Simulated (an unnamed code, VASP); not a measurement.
LiNbO in VASP and in the unnamed code

Contents of INCAR:

```
PREC = Accurate
ENCUT = 750
EDIFF = 1E-6
ISMEAR = 0
SIGMA = 0.1
LREAL = F
LASPH = T
NELM = 120
ALGO = Normal
ISIF = 2
LWAVE = F
LCHARG = F
GGA = PE
NBANDS = 31
GGA_COMPAT = F
```

File KPOINTS:

```
Automatic mesh
0
Gamma
  6 6 4
```

POSCAR

```
LiNbO
1.0
    3.6397910500      0.0000000000      0.0000000000
   -1.8198955200      3.1521515100      0.0000000000
    0.0000000000      0.0000000000      6.6762742500
Li Nb O
2 2 2
Direct
    0.0000000000      0.0000000000      0.5000000000
    0.0000000000      0.0000000000      0.0000000000
    0.3333333300      0.6666666700      0.7500000000
    0.6666666700      0.3333333300      0.2500000000
    0.6666666700      0.3333333300      0.7500000000
    0.3333333300      0.6666666700      0.2500000000
```

Input for the unnamed code:

```yaml
crystal:
  lattice:
    - [3.63979105, 0.0, 0.0]
    - [-1.81989552, 3.15215151, 0.0]
    - [0.0, 0.0, 6.67627425]
  atoms:
    - { symbol: Li, position: [0.0, 0.0, 0.5] }
    - { symbol: Li, position: [0.0, 0.0, 0.0] }
    - { symbol: Nb, position: [0.33333333, 0.66666667, 0.75] }
    - { symbol: Nb, position: [0.66666667, 0.33333333, 0.25] }
    - { symbol: O, position: [0.66666667, 0.33333333, 0.75] }
    - { symbol: O, position: [0.33333333, 0.66666667, 0.25] }
basis:
  ecutwfc: 420
kpoints:
  mp_grid: { grid: [6, 6, 4] }
hamiltonian:
  xc: pbe
scf:
  occupations: { method: gaussian, width: 0.1 }
  lower_state_search: "off"
output:
  forces: true
  stress: true
  eigenvalues: true
```

Change from the starting cell: species swapped into the LaCuSn type (P6_3/mmc, No. 194).

Alike in both runs: task single point; functional PBE; k mesh 6 × 6 × 4; occupations gaussian, width 0.1 eV; no spin polarisation.

```csv
,VASP,unnamed code
version,VASP 6.6.1,unnamed code
potentials or method,"VASP PAW PBE potentials, release 64 (Li_sv, Nb_sv, O)","scalar-relativistic, plane waves, PAW"
plane-wave cutoff (eV),750,420
valence electrons in the cell,44,44
```

```csv
,VASP,unnamed code,unnamed code less VASP
gap on the k mesh at the Fermi level (eV),none,none,-
pressure (GPa),2.4,2.8,+0.35
"traceless stress, the component that is largest in VASP (GPa)",16.95,16.85,-0.104
```

A gap of «none» marks a metal or a gap that the smearing closes. With one functional, cell and mesh, what is left measures potentials, basis and numerics.

Cost of the runs:

|  | VASP | unnamed code |
| --- | --- | --- |
| wall time | not given | 4.8 s |
| run on | 1 core | 1 thread |
| processor | virtual AMD Turin | Intel Xeon Platinum 8259CL (Skylake/Cascade Lake) |
| launch command | `mpirun -np 1 vasp_std > vasp.out` | `dft run input.yaml --threads 1 --pin off --max-ram 2560MiB --backend cpu --events-out ev --progress --plain --runs-dir out` |

Each run was timed once on a shared host, so it is rough. A time includes anything else that the run computed. The unnamed code was a development build.
